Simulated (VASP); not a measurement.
# Ta3C in VASP: further runs

The runs below take Ta3C through relaxation of the atoms, with PBE.

All numbers are computed with VASP 6.6.1; they aren't measurements. Logs are shortened: lines on timing, memory, paths and dates and some standing lists are left out, and cuts for length are marked.

## Step 1: The cell of the first run

The cell holds a slab with vacuum, 4 atoms: a = 2.874 Å, b = 2.874 Å, c = 20.027 Å, α = 90.00°, β = 90.00°, γ = 109.47°.

## Step 2: Relaxation of the atoms, PBE

The input, INCAR:

```
SYSTEM = Ta3C
PREC = Accurate
ENCUT = 520
EDIFF = 1E-7
ISMEAR = 0
SIGMA = 0.1
LREAL = .FALSE.
LASPH = .TRUE.
NELM = 120
ALGO = Normal
ISIF = 2
LWAVE = .FALSE.
LCHARG = .FALSE.
LDIPOL = .TRUE.
IDIPOL = 3
DIPOL = 0.5 0.5 0.362
GGA = PE
IBRION = 2
NSW = 36
EDIFFG = -0.025
GGA_COMPAT = .FALSE.
NELMIN = 4
NELMDL = -8
```

The input, KPOINTS:

```
regular mesh
0
G
  10 10 1
  0 0 0
```

The input, POSCAR:

```
Ta3C
1.0
    2.8743098524      0.0000000000      0.0000000000
   -0.9581032841      2.7099253172      0.0000000000
    0.0000000000      0.0000000000     20.0266897040
Ta C
3 1
Selective dynamics
Direct
    0.5000000000      0.5000000000      0.1997334587  F F F
    0.0000000000      0.0000000000      0.3127671377  F F F
    0.5000000000      0.5000000000      0.4257663064  F F F
    0.8333333333      0.8333333333      0.5106530263  F F T
```

Potentials or basis: VASP PAW PBE potentials, release 64 (Ta_pv, C).

Launch:

```bash
$ cat potpaw_PBE.64/Ta_pv/POTCAR potpaw_PBE.64/C/POTCAR > POTCAR
$ mpirun -np 1 vasp_std > vasp.out
```

OUTCAR:

```text
SYSTEM = Ta3C
   PREC = Accurate
   ENCUT = 520
   EDIFF = 1E-7
   ISMEAR = 0
   LREAL = .FALSE.
   LASPH = .TRUE.
   NELM = 120
   ISIF = 2
   GGA = PE
   IBRION = 2
   NSW = 36
   EDIFFG = -0.025
   NELMIN = 4
   NELMDL = -8

 ion  position               nearest neighbor table
   1  0.500  0.500  0.200-   2 2.81   2 2.81   2 3.26   2 3.26
   2  0.000  0.000  0.313-   3 2.81   3 2.81   1 2.81   1 2.81   3 3.26   3 3.26   1 3.26   1 3.26

   3  0.500  0.500  0.426-   4 2.03   4 2.79   2 2.81   2 2.81   2 3.26   2 3.26
   4  0.833  0.833  0.511-   3 2.03   3 2.79

  LATTYP: Found a base centered orthorhombic cell.
 ALAT       =     3.3189671341
 B/A-ratio  =     1.4142135623
 C/A-ratio  =     6.0340126596

  Lattice vectors:

 A1 = (   2.8743098524,   0.0000000000,   0.0000000000)
 A2 = (  -0.9581032841,   2.7099253172,   0.0000000000)
 A3 = (   0.0000000000,   0.0000000000,  20.0266897040)

Analysis of symmetry for initial positions (statically):
=====================================================================
 Subroutine PRICEL returns:
 Original cell was already a primitive cell.

 Routine SETGRP: Setting up the symmetry group for a
 base centered orthorhombic supercell.

 Subroutine GETGRP returns: Found  2 space group operations
 (whereof  2 operations were pure point group operations)
 out of a pool of  8 trial point group operations.

The static configuration has the point symmetry C_1h.

Analysis of symmetry for dynamics (positions and initial velocities):
=====================================================================
 Subroutine PRICEL returns:
 Original cell was already a primitive cell.

 Routine SETGRP: Setting up the symmetry group for a
 base centered orthorhombic supercell.

 Subroutine GETGRP returns: Found  2 space group operations
 (whereof  2 operations were pure point group operations)
 out of a pool of  8 trial point group operations.

The dynamic configuration has the point symmetry C_1h.

Analysis of constrained symmetry for selective dynamics:
=====================================================================
 Subroutine PRICEL returns:
 Original cell was already a primitive cell.

 Routine SETGRP: Setting up the symmetry group for a
 base centered orthorhombic supercell.

 Subroutine GETGRP returns: Found  2 space group operations
 (whereof  2 operations were pure point group operations)
 out of a pool of  8 trial point group operations.

The constrained configuration has the point symmetry C_1h.

 Subroutine INISYM returns: Found  2 space group operations
 (whereof  2 operations are pure point group operations),
 and found     1 'primitive' translations

----------------------------------------------------------------------------------------

                                     Primitive cell

  volume of cell :     155.9912

  direct lattice vectors                    reciprocal lattice vectors
     2.874309852  0.000000000  0.000000000     0.347909603  0.123004620  0.000000000
    -0.958103284  2.709925317  0.000000000     0.000000000  0.369013859  0.000000000
     0.000000000  0.000000000 20.026689704     0.000000000  0.000000000  0.049933365

  length of vectors
     2.874309852  2.874309852 20.026689704     0.369013859  0.369013859  0.049933365

  position of ions in fractional coordinates (direct lattice)
     0.500000000  0.500000000  0.199733459
     0.000000000  0.000000000  0.312767138
     0.500000000  0.500000000  0.425766306
     0.833333333  0.833333333  0.510653026

  ion indices of the primitive-cell ions
   primitive index   ion index
                 1           1
                 2           2
                 3           3
                 4           4

----------------------------------------------------------------------------------------

 KPOINTS: regular mesh

Automatic generation of k-mesh.
 Grid dimensions read from file:
 generate k-points for:   10   10    1

 Generating k-lattice:

  Cartesian coordinates                     Fractional coordinates (reciprocal lattice)
     0.034790960  0.012300462  0.000000000     0.100000000  0.000000000  0.000000000
     0.000000000  0.036901386  0.000000000     0.000000000  0.100000000  0.000000000
     0.000000000  0.000000000  0.049933365     0.000000000  0.000000000  1.000000000

  Length of vectors
     0.036901386  0.036901386  0.049933365

  Shift w.r.t. Gamma in fractional coordinates (k-lattice)
     0.000000000  0.000000000  0.000000000

 Subroutine IBZKPT returns following result:
 ===========================================

 Found     31 irreducible k-points:

 Following reciprocal coordinates:
            Coordinates               Weight
  0.000000  0.000000  0.000000      1.000000
  0.100000  0.000000  0.000000      4.000000
  0.200000  0.000000  0.000000      4.000000
  0.300000  0.000000  0.000000      4.000000
  0.400000  0.000000  0.000000      4.000000
  0.500000  0.000000  0.000000      2.000000
[... 16 lines left out ...]
  0.300000  0.300000  0.000000      2.000000
  0.400000  0.300000  0.000000      4.000000
 [... further k-points ...]
   k-points           NKPTS =     31   k-points in BZ     NKDIM =     31   number of bands    NBANDS=     22
   number of dos      NEDOS =    301   number of ions     NIONS =      4
   total plane-waves  NPLWV =  86400
   dimension x,y,z NGX =    24 NGY =   24 NGZ =  150
   dimension x,y,z NGXF=    48 NGYF=   48 NGZF=  300
   ions per type =               3   1
   NGX,Y,Z   is equivalent  to a cutoff of  13.88, 13.88, 12.45 a.u.
   NGXF,Y,Z  is equivalent  to a cutoff of  27.76, 27.76, 24.90 a.u.
 SYSTEM =  Ta3C
   PREC   = accura    normal or accurate (medium, high low for compatibility)
   ISTART =      0    job   : 0-new  1-cont  2-samecut
   ICHARG =      2    charge: 1-file 2-atom 10-const
   ISPIN  =      1    spin polarized calculation?
   LNONCOLLINEAR =      F non collinear calculations
   LSORBIT =      F    spin-orbit coupling
   LASPH  =      T    aspherical Exc in radial PAW
   ENCUT  =  520.0 eV  38.22 Ry    6.18 a.u.   5.34  5.34 37.24*2*pi/ulx,y,z
   NELM   =    120;   NELMIN=  4; NELMDL= -8     # of ELM steps
   EDIFF  = 0.1E-06   stopping-criterion for ELM
   LREAL  =      F    real-space projection
   EDIFFG = -.3E-01   stopping-criterion for IOM
   NSW    =     36    number of steps for IOM
   IBRION =      2    ionic relax: 0-MD 1-quasi-New 2-CG
   NFREE  =      1    steps in history (QN), initial steepest desc. (CG)
   ISIF   =      2    stress and relaxation
   ISYM   =      2    0-nonsym 1-usesym 2-fastsym
   POTIM  = 0.5000    time-step for ionic-motion
   TEBEG  =    0.0;   TEEND  =   0.0 temperature during run
   PSTRESS=    0.0 pullay stress
   NELECT =      37.0000    total number of electrons
   NUPDOWN=      -1.0000    fix difference up-down
   EMIN   =  10.00;   EMAX   =-10.00  energy-range for DOS
   EFERMI =   0.00;   METHOD = LEGACY
   ISMEAR =     0;   SIGMA  =   0.10  broadening in eV -4-tet -1-fermi 0-gaus
   EFERMI_NEDOS =   21; number of points for ismear=-14 and -15
   IALGO  =     38    algorithm
   IMIX   =      4    mixing-type and parameters
     AMIX     =   0.40;   BMIX     =  1.00
     AMIX_MAG =   1.60;   BMIX_MAG =  1.00
  volume/ion in A,a.u.               =      39.00       263.17
  Fermi-wavevector in a.u.,A,eV,Ry     =   1.013387  1.915024 13.972550  1.026953
  Thomas-Fermi vector in A             =   2.146553
   LORBIT       =      0    0 simple, 1 ext, 2 COOP (PROOUT), +10 PAW based schemes
   GGA     = PE    functional components
   LHFCALC =     F    Hartree Fock is set to
   AEXX    =    0.0000 exact exchange contribution
   IVDW    =     0    specifies the selected vdW correction
   LEPSILON=     F    determine dielectric tensor
   LRPA    =     F    only Hartree local field effects (RPA)
 conjugate gradient relaxation of ions
 non-spin polarized calculation
 Gauss-broadening in eV      SIGMA  =   0.10
  energy-cutoff  :      520.00
  volume of cell :      155.99
 maximum number of plane-waves:      4238
 NGX is ok and might be reduce to    24
   NGX = 11   NGY = 11   NGZ = 75

 dipolmoment           0.000000      0.000000     -0.160057 electrons x Angstroem

--------------------------------------- Ionic step        1  -------------------------------------------

 number of electron      36.9999996 magnetization

 Free energy of the ion-electron system (eV)
  ---------------------------------------------------
  ext. energy  EPLUGINS =         0.00000000
  ---------------------------------------------------
  free energy    TOTEN  =       -39.58557850 eV

  energy without entropy =      -39.56875264  energy(sigma->0) =      -39.57716557

------------------------ aborting loop because EDIFF is reached ----------------------------------------

  FORCE on cell =-STRESS in cart. coord.  units (eV):
  Direction    XX          YY          ZZ          XY          YZ          ZX
  --------------------------------------------------------------------------------------
  -------------------------------------------------------------------------------------
  Total       -1.5407278     -1.5157850     -2.3584012      0.0352744      0.7764413      0.5490266
  in kB      -15.8247343    -15.5685483    -24.2230148      0.3623016      7.9747881      5.6390237
  external PRESSURE =     -18.5387658 kB  Pullay stress =       0.0000000 kB
[... 95 lines left out ...]
  FREE ENERGIE OF THE ION-ELECTRON SYSTEM (eV)
  ---------------------------------------------------
  free  energy   TOTEN  =       -39.8118707832 eV

  energy  without entropy=      -39.7977653410  energy(sigma->0) =      -39.80481806

[... ionic steps 4 to 12 ...]

--------------------------------------- Ionic step       13  -------------------------------------------

 number of electron      36.9999996 magnetization

------------------------ aborting loop because EDIFF is reached ----------------------------------------
[... 71 lines left out ...]
--------------------------------------- Ionic step       15  -------------------------------------------

 number of electron      36.9999996 magnetization

 dipolmoment           0.000000      0.000000      0.089234 electrons x Angstroem

 Free energy of the ion-electron system (eV)
  ---------------------------------------------------
  ext. energy  EPLUGINS =         0.00000000
  ---------------------------------------------------
  free energy    TOTEN  =       -39.81187757 eV

  energy without entropy =      -39.79777001  energy(sigma->0) =      -39.80482379

 E-fermi :  -1.2460     XC(G=0):  -5.8816

 val. band max:       -1.2470267472   @ k =  -0.1000   0.1000   0.0000
 cond. band min:      -1.2336452971   @ k =  -0.4000   0.1000   0.0000
 fundamental gap:      0.0133814501
 Fermi energy:        -1.2460097010

 k-point     1 :       0.0000    0.0000    0.0000
  band No.  band energies     occupation
      1     -35.6818      2.00000
      2     -35.2332      2.00000
      3     -34.9877      2.00000
      4     -34.7642      2.00000
      5     -34.7362      2.00000
      6     -34.6730      2.00000
[... 589 lines left out ...]
     21       0.1085      0.00000
     22       1.3632      0.00000

 [... further k-points ...]

------------------------ aborting loop because EDIFF is reached ----------------------------------------

 vacuum level on the upper side and lower side of the slab       (xc-potential included)         0.933        -1.163

  FORCE on cell =-STRESS in cart. coord.  units (eV):
  Direction    XX          YY          ZZ          XY          YZ          ZX
  --------------------------------------------------------------------------------------
  -------------------------------------------------------------------------------------
  Total       -0.2126685      0.4210419      1.4772121      0.8962019      2.7549538      1.9480471
  in kB       -2.1843071      4.3244997     15.1723678      9.2048428     28.2959858     20.0082896
  external PRESSURE =       5.7708534 kB  Pullay stress =       0.0000000 kB
[... 19 lines left out ...]
  FREE ENERGIE OF THE ION-ELECTRON SYSTEM (eV)
  ---------------------------------------------------
  free  energy   TOTEN  =       -39.8118775700 eV

  energy  without entropy=      -39.7977700054  energy(sigma->0) =      -39.80482379

 reached required accuracy - stopping structural energy minimisation

 vacuum level on the upper side and lower side of the slab         5.479         3.331
```

Run time: 14 min. Hardware: 1 thread of Intel Xeon Platinum 8259CL at 2.50GHz (Skylake/Cascade Lake), shared host; peak memory 0.34 GiB.

What came out:

* Free energy: -39.8119 eV
* Energy gained by relaxing: 56.6 meV/atom
* Ionic steps: 15
* Band gap on the k mesh: zero (an odd number of electrons rules out a gap without spin polarisation)

The path:
```
step  energy change (eV)  largest force on free atoms (eV/Å)  pressure (GPa)
   1              0.0000                              2.0969           -1.85
   2             -0.1704                              1.1949           -0.69
   3             -0.2263                              0.0271            0.63
   4             -0.2263                              0.0335            0.57
   5             -0.2263                              0.0331            0.57
   6             -0.2263                              0.0319            0.57
   7             -0.2263                              0.0317            0.57
   8             -0.2263                              0.0317            0.57
   9             -0.2263                              0.0316            0.57
  10             -0.2263                              0.0315            0.57
  11             -0.2263                              0.0312            0.57
  12             -0.2263                              0.0306            0.57
  13             -0.2263                              0.0294            0.57
  14             -0.2263                              0.0268            0.57
  15             -0.2263                              0.0217            0.58
```

Final structure:
```yaml
crystal:
  lattice:
    - [2.87431, 0.00000, 0.00000]
    - [-0.95810, 2.70993, 0.00000]
    - [0.00000, 0.00000, 20.02669]
  atoms:
    - { symbol: Ta, position: [0.50000, 0.50000, 0.19973] }
    - { symbol: Ta, position: [0.00000, 0.00000, 0.31277] }
    - { symbol: Ta, position: [0.50000, 0.50000, 0.42577] }
    - { symbol: C, position: [0.83333, 0.83333, 0.50125] }
```

Caveat: spin-orbit coupling is left out, which moves the levels of the heavy elements.

[end of part 1 of 2]
